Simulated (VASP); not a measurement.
# Mg (P-62m) in VASP: a series of runs

Mg is run at these levels: PBE; tasks: relaxation of cell and atoms.

All numbers are computed with VASP 6.6.1; they aren't measurements. Logs are shortened: lines on timing, memory, paths and dates and some standing lists are left out, and cuts for length are marked.

### 1 The cell of the first run

The structure is hexagonal, space group P-62m (No. 189). The conventional cell has a = 5.465 Å, b = 5.465 Å, c = 5.030 Å, α = 90.00°, β = 90.00°, γ = 120.00°. Mg (site symmetry m2m) has 8 Mg at 3.12 to 3.21 Å within 4.1 Å. Within 4.1 Å of Mg (site symmetry -62m) lie 6 Mg at 3.12 Å.

### 2 Relaxation of cell and atoms, PBE

The input, INCAR:

```
SYSTEM = Mg
PREC = Accurate
ENCUT = 600
EDIFF = 1E-6
ISMEAR = 0
SIGMA = 0.1
LREAL = .False.
LASPH = .True.
NELM = 60
ALGO = Normal
ISIF = 3
LWAVE = .False.
LCHARG = .False.
GGA = PE
IBRION = 2
NSW = 90
EDIFFG = -0.0325
```

The input, KPOINTS:

```
Automatic mesh
0
Gamma
  6 6 4
  0 0 0
```

The input, POSCAR:

```
Mg
1.0
    5.4649133934      0.0000000000      0.0000000000
   -2.7324566967      4.7327538282      0.0000000000
    0.0000000000      0.0000000000      5.0299987810
Mg
4
Direct
    0.6611520145      0.0000000000      0.0000000000
    0.3388479855      0.3388479855      0.0000000000
    0.0000000000      0.6611520145      0.0000000000
    0.0000000000      0.0000000000      0.5000000000
```

Potentials or basis: VASP PAW PBE potentials, release 64 (Mg).

Command:

```bash
$ cat potpaw_PBE.64/Mg/POTCAR > POTCAR
$ mpirun -np 1 vasp_std > vasp.out
```

OUTCAR:

```text
SYSTEM = Mg
   PREC = Accurate
   ENCUT = 600
   EDIFF = 1E-6
   ISMEAR = 0
   LREAL = .False.
   LASPH = .True.
   NELM = 60
   ISIF = 3
   GGA = PE
   IBRION = 2
   NSW = 90
   EDIFFG = -0.0325

 ion  position               nearest neighbor table
   1  0.661  0.000  0.000-   4 3.12   4 3.12   2 3.13   3 3.13   2 3.13   3 3.13   2 3.21   3 3.21

   2  0.339  0.339  0.000-   4 3.12   4 3.12   3 3.13   3 3.13   1 3.13   1 3.13   1 3.21   3 3.21

   3  0.000  0.661  0.000-   4 3.12   4 3.12   2 3.13   2 3.13   1 3.13   1 3.13   1 3.21   2 3.21

   4  0.000  0.000  0.500-   1 3.12   1 3.12   3 3.12   2 3.12   2 3.12   3 3.12

  LATTYP: Found a hexagonal cell.
 ALAT       =     5.4649133934
 C/A-ratio  =     0.9204169250

  Lattice vectors:

 A1 = (   5.4649133934,   0.0000000000,   0.0000000000)
 A2 = (  -2.7324566967,   4.7327538282,   0.0000000000)
 A3 = (   0.0000000000,   0.0000000000,   5.0299987810)

Analysis of symmetry for initial positions (statically):
=====================================================================
 Subroutine PRICEL returns:
 Original cell was already a primitive cell.

 Routine SETGRP: Setting up the symmetry group for a
 hexagonal supercell.

 Subroutine GETGRP returns: Found 12 space group operations
 (whereof 12 operations were pure point group operations)
 out of a pool of 24 trial point group operations.

The static configuration has the point symmetry D_3h.

Analysis of symmetry for dynamics (positions and initial velocities):
=====================================================================
 Subroutine PRICEL returns:
 Original cell was already a primitive cell.

 Routine SETGRP: Setting up the symmetry group for a
 hexagonal supercell.

 Subroutine GETGRP returns: Found 12 space group operations
 (whereof 12 operations were pure point group operations)
 out of a pool of 24 trial point group operations.

The dynamic configuration has the point symmetry D_3h.

 Subroutine INISYM returns: Found 12 space group operations
 (whereof 12 operations are pure point group operations),
 and found     1 'primitive' translations

----------------------------------------------------------------------------------------

                                     Primitive cell

  volume of cell :     130.0963

  direct lattice vectors                    reciprocal lattice vectors
     5.464913393  0.000000000  0.000000000     0.182985517  0.105646737  0.000000000
    -2.732456697  4.732753828  0.000000000     0.000000000  0.211293474  0.000000000
     0.000000000  0.000000000  5.029998781     0.000000000  0.000000000  0.198807205

  length of vectors
     5.464913393  5.464913393  5.029998781     0.211293474  0.211293474  0.198807205

  position of ions in fractional coordinates (direct lattice)
     0.661152014  0.000000000  0.000000000
     0.338847986  0.338847986  0.000000000
     1.000000000  0.661152014  0.000000000
     0.000000000  0.000000000  0.500000000

  ion indices of the primitive-cell ions
   primitive index   ion index
                 1           1
                 2           2
                 3           3
                 4           4

----------------------------------------------------------------------------------------

 KPOINTS: Automatic mesh

Automatic generation of k-mesh.
 Grid dimensions read from file:
 generate k-points for:    6    6    4

 Generating k-lattice:

  Cartesian coordinates                     Fractional coordinates (reciprocal lattice)
     0.030497586  0.017607790  0.000000000     0.166666667 -0.000000000  0.000000000
     0.000000000  0.035215579  0.000000000     0.000000000  0.166666667  0.000000000
     0.000000000  0.000000000  0.049701801     0.000000000  0.000000000  0.250000000

  Length of vectors
     0.035215579  0.035215579  0.049701801

  Shift w.r.t. Gamma in fractional coordinates (k-lattice)
     0.000000000  0.000000000  0.000000000

 Subroutine IBZKPT returns following result:
 ===========================================

 Found     21 irreducible k-points:

 Following reciprocal coordinates:
            Coordinates               Weight
  0.000000  0.000000  0.000000      1.000000
  0.166667  0.000000  0.000000      6.000000
  0.333333  0.000000  0.000000      6.000000
  0.500000  0.000000  0.000000      3.000000
  0.166667  0.166667  0.000000      6.000000
  0.333333  0.166667  0.000000     12.000000
[... 13 lines left out ...]
  0.333333  0.166667  0.500000     12.000000
  0.333333  0.333333  0.500000      2.000000
   k-points           NKPTS =     21   k-points in BZ     NKDIM =     21   number of bands    NBANDS=      8
   number of dos      NEDOS =    301   number of ions     NIONS =      4
   total plane-waves  NPLWV =  92160
   dimension x,y,z NGX =    48 NGY =   48 NGZ =   40
   dimension x,y,z NGXF=    96 NGYF=   96 NGZF=   80
   ions per type =               4
   NGX,Y,Z   is equivalent  to a cutoff of  14.60, 14.60, 13.22 a.u.
   NGXF,Y,Z  is equivalent  to a cutoff of  29.20, 29.20, 26.44 a.u.
 SYSTEM =  Mg
   PREC   = accura    normal or accurate (medium, high low for compatibility)
   ISTART =      0    job   : 0-new  1-cont  2-samecut
   ICHARG =      2    charge: 1-file 2-atom 10-const
   ISPIN  =      1    spin polarized calculation?
   LNONCOLLINEAR =      F non collinear calculations
   LSORBIT =      F    spin-orbit coupling
   LASPH  =      T    aspherical Exc in radial PAW
   ENCUT  =  600.0 eV  44.10 Ry    6.64 a.u.  10.91 10.91 10.05*2*pi/ulx,y,z
   NELM   =     60;   NELMIN=  2; NELMDL= -5     # of ELM steps
   EDIFF  = 0.1E-05   stopping-criterion for ELM
   LREAL  =      F    real-space projection
   EDIFFG = -.3E-01   stopping-criterion for IOM
   NSW    =     90    number of steps for IOM
   IBRION =      2    ionic relax: 0-MD 1-quasi-New 2-CG
   NFREE  =      1    steps in history (QN), initial steepest desc. (CG)
   ISIF   =      3    stress and relaxation
   ISYM   =      2    0-nonsym 1-usesym 2-fastsym
   POTIM  = 0.5000    time-step for ionic-motion
   TEBEG  =    0.0;   TEEND  =   0.0 temperature during run
   PSTRESS=    0.0 pullay stress
   NELECT =       8.0000    total number of electrons
   NUPDOWN=      -1.0000    fix difference up-down
   EMIN   =  10.00;   EMAX   =-10.00  energy-range for DOS
   EFERMI =   0.00;   METHOD = LEGACY
   ISMEAR =     0;   SIGMA  =   0.10  broadening in eV -4-tet -1-fermi 0-gaus
   EFERMI_NEDOS =   21; number of points for ismear=-14 and -15
   IALGO  =     38    algorithm
   IMIX   =      4    mixing-type and parameters
     AMIX     =   0.40;   BMIX     =  1.00
     AMIX_MAG =   1.60;   BMIX_MAG =  1.00
  volume/ion in A,a.u.               =      32.52       219.48
  Fermi-wavevector in a.u.,A,eV,Ry     =   0.646174  1.221093  5.680996  0.417541
  Thomas-Fermi vector in A             =   1.714071
   LORBIT       =      0    0 simple, 1 ext, 2 COOP (PROOUT), +10 PAW based schemes
   GGA     = PE    functional components
   LHFCALC =     F    Hartree Fock is set to
   AEXX    =    0.0000 exact exchange contribution
   IVDW    =     0    specifies the selected vdW correction
   LEPSILON=     F    determine dielectric tensor
   LRPA    =     F    only Hartree local field effects (RPA)
 conjugate gradient relaxation of ions
 non-spin polarized calculation
 Gauss-broadening in eV      SIGMA  =   0.10
  energy-cutoff  :      600.00
  volume of cell :      130.10
 maximum number of plane-waves:      4368
 NGX is ok and might be reduce to    48
   NGX = 21   NGY = 21   NGZ = 21

--------------------------------------- Ionic step        1  -------------------------------------------

 number of electron       8.0000000 magnetization

 Free energy of the ion-electron system (eV)
  ---------------------------------------------------
  ext. energy  EPLUGINS =         0.00000000
  ---------------------------------------------------
  free energy    TOTEN  =        -4.63582170 eV

  energy without entropy =       -4.62540113  energy(sigma->0) =       -4.63061142

------------------------ aborting loop because EDIFF is reached ----------------------------------------

  FORCE on cell =-STRESS in cart. coord.  units (eV):
  Direction    XX          YY          ZZ          XY          YZ          ZX
  --------------------------------------------------------------------------------------
  -------------------------------------------------------------------------------------
  Total       -0.8701528     -0.8701528     -1.1570949      0.0000000      0.0000000      0.0000000
  in kB      -10.7162056    -10.7162056    -14.2499869      0.0000000      0.0000000      0.0000000
  external PRESSURE =     -11.8941327 kB  Pullay stress =       0.0000000 kB
[... 289 lines left out ...]
  energy  without entropy=       -4.6848173531  energy(sigma->0) =       -4.68899703

--------------------------------------- Ionic step        9  -------------------------------------------

 number of electron       8.0000000 magnetization

 Free energy of the ion-electron system (eV)
  ---------------------------------------------------
  ext. energy  EPLUGINS =         0.00000000
  ---------------------------------------------------
  free energy    TOTEN  =        -4.69508786 eV

  energy without entropy =       -4.68669202  energy(sigma->0) =       -4.69088994

 E-fermi :   1.1685     XC(G=0):  -7.5260

 val. band max:        1.1675439624   @ k =   0.1667   0.0000   0.0000
 cond. band min:       1.4621404137   @ k =   0.0000   0.0000   0.0000
 fundamental gap:      0.2945964513
 Fermi energy:         1.1685256939

 k-point     1 :       0.0000    0.0000    0.0000
  band No.  band energies     occupation
      1      -4.7620      2.00000
      2       1.1110      1.58407
      3       1.4621      0.00003
      4       1.4621      0.00003
      5       1.5318      0.00000
      6       2.0544      0.00000
      7       2.5887      0.00000
      8       2.5887      0.00000
[... 249 lines left out ...]
  FREE ENERGIE OF THE ION-ELECTRON SYSTEM (eV)
  ---------------------------------------------------
  free  energy   TOTEN  =        -4.6950878631 eV

  energy  without entropy=       -4.6866920207  energy(sigma->0) =       -4.69088994

 reached required accuracy - stopping structural energy minimisation
```

Wall time 2.1 min (1 thread of Intel Xeon 6975P-C, shared host); peak memory 0.3 GiB.

What came out:

```
Free energy                            : -4.6951 eV
Relaxed volume                         : 30.09 Å³/atom
Relaxed cell                           : a = 5.431 Å, b = 5.431 Å, c = 4.712 Å, α = 90.00°, β = 90.00°, γ = 120.00°
Space group after relaxing (to 0.05 Å) : P-62m (No. 189)
Energy gained by relaxing              : 14.8 meV/atom
Ionic steps                            : 9
Pressure after relaxing                : 0.0 GPa
Largest force after relaxing           : 0.018 eV/Å
Band gap on the k mesh                 : zero (band 4 reaches 2.75 eV, above the bottom of band 5 at 0.53 eV)
```

Forces in eV/Å, atoms in the order of the input:
```
Mg  -0.018  0.000  0.000
Mg   0.009  0.015  0.000
Mg   0.009 -0.015  0.000
Mg   0.000  0.000  0.000
```

Stress tensor (GPa, compression positive):
```
-0.07  0.00  0.00
 0.00 -0.07  0.00
 0.00  0.00  0.04
```

Step by step:
```
step  energy change (eV)  largest force (eV/Å)  pressure (GPa)  volume (Å³)
   1              0.0000                0.0748           -1.19       130.10
   2             -0.0264                0.0957           -0.55       125.60
   3             -0.0339                0.1146            0.05       122.07
   4             -0.0339                0.1162            0.10       121.80
   5             -0.0396                0.1105            0.10       121.51
   6             -0.0541                0.0833            0.09       120.60
   7             -0.0477                0.0615            0.11       118.64
   8             -0.0574                0.0656            0.09       119.84
   9             -0.0593                0.0177           -0.03       120.36
```

Final structure:
```
Mg
1.0
     5.43078    0.00000    0.00000
    -2.71539    4.70320    0.00000
     0.00000    0.00000    4.71228
Mg
4
Direct
  0.64915 0.00000 0.00000
  0.35085 0.35085 0.00000
  0.00000 0.64915 0.00000
  0.00000 0.00000 0.50000
```

Levels at points of the mesh, in eV from the Fermi level:
```tsv
k point	band 1	band 2	band 3	band 4	band 5	band 6	band 7	band 8
(0.00, 0.00, 0.00)	-5.93	-0.06	0.29	0.29	0.36	0.89	1.42	1.42
(0.50, 0.00, 0.00)	-4.60	-3.87	-1.03	-0.70	1.38	2.55	2.79	3.06
(0.00, 0.00, 0.50)	-4.93	-3.33	0.84	1.24	1.24	1.36	2.27	2.27
(0.50, 0.00, 0.50)	-3.46	-3.05	-2.30	-0.96	-0.32	0.47	1.38	2.42
```

### 3 Relaxation of cell and atoms, PBE

This run uses another cell than the first one, of 30.11 Å³/atom, 0.926 times its volume.

The input, INCAR:

```
SYSTEM = Mg
ALGO = Fast
EDIFF = 1E-7
EDIFFG = -0.025
ENCUT = 600
GGA = PE
IBRION = 2
ISIF = 3
ISMEAR = 0
LASPH = .True.
LCHARG = .False.
LREAL = .False.
LWAVE = .False.
NELM = 80
NSW = 90
PREC = Accurate
SIGMA = 0.1
```

The input, KPOINTS:

```
k-points
0
Gamma
  6 6 8
  0 0 0
```

The input, POSCAR:

```
Mg
1.0
    5.4242826732      0.0000000000      0.0000000000
   -2.7121413366      4.6975665923      0.0000000000
    0.0000000000      0.0000000000      4.7267429251
Mg
4
Direct
    0.6467583833      0.0000000000      0.0000000000
    0.3532416167      0.3532416167      0.0000000000
    0.0000000000      0.6467583833      0.0000000000
    0.0000000000      0.0000000000      0.5000000000
```

Potentials or basis: VASP PAW PBE potentials, release 64 (Mg).

Command:

```bash
$ cat potpaw_PBE.64/Mg/POTCAR > POTCAR
$ mpirun -np 1 vasp_std > vasp.out
```

Wall time 2.8 min (1 thread of Intel Xeon 6975P-C, shared host); peak memory 0.31 GiB.

The run converged. Its results:

```yaml
Free_energy: -4.6202 eV
Relaxed_volume: 30.23 Å³/atom
Relaxed_cell: a = 5.369 Å, b = 5.369 Å, c = 4.844 Å, α = 90.00°, β = 90.00°, γ = 120.00°
Space_group_after_relaxing_to_0.05_Å: P-62m (No. 189)
Energy_gained_by_relaxing: 1.9 meV/atom
Ionic_steps: 7
Pressure_after_relaxing: -0.1 GPa
Largest_force_after_relaxing: 0.015 eV/Å
Band_gap_on_the_k_mesh: zero (band 4 reaches 2.47 eV, above the bottom of band 5 at 0.54 eV)
```

Forces on the atoms (eV/Å):
```
Mg   0.015  0.000  0.000
Mg  -0.008 -0.013  0.000
Mg  -0.008  0.013  0.000
Mg   0.000  0.000  0.000
```

The path:
| step | energy change (eV) | largest force (eV/Å) | pressure (GPa) | volume (Å³) |
| --- | --- | --- | --- | --- |
| 1 | 0.0000 | 0.0141 | -0.19 | 120.44 |
| 2 | -0.0027 | 0.0062 | -0.05 | 119.83 |
| 3 | -0.0044 | 0.0362 | 0.18 | 118.88 |
| 4 | -0.0055 | 0.0457 | 0.11 | 119.37 |
| 5 | -0.0062 | 0.0604 | 0.00 | 120.22 |
| 6 | -0.0071 | 0.0422 | -0.05 | 120.51 |
| 7 | -0.0077 | 0.0154 | -0.10 | 120.94 |

Final structure:
```
Mg
1.0
     5.36902    0.00000    0.00000
    -2.68451    4.64971    0.00000
     0.00000    0.00000    4.84450
Mg
4
Cartesian
  3.4921 0.0000 0.0000
  0.9384 1.6254 0.0000
  3.6229 3.0243 4.8445
  0.0000 0.0000 2.4222
```

Levels at points of the mesh, in eV from the Fermi level:
```
           k point  band 1  band 2  band 3  band 4  band 5  band 6  band 7  band 8
(0.00, 0.00, 0.00)   -5.99   -0.09    0.03    0.37    0.37    0.92    1.56    1.56
(0.50, 0.00, 0.00)   -4.62   -3.89   -1.02   -0.62    1.08    2.26    2.45    2.85
(0.00, 0.00, 0.50)   -5.09   -3.41    0.80    1.19    1.19    1.32    2.36    2.36
(0.50, 0.00, 0.50)   -3.58   -3.17   -2.36   -0.98   -0.40    0.45    1.43    2.45
```
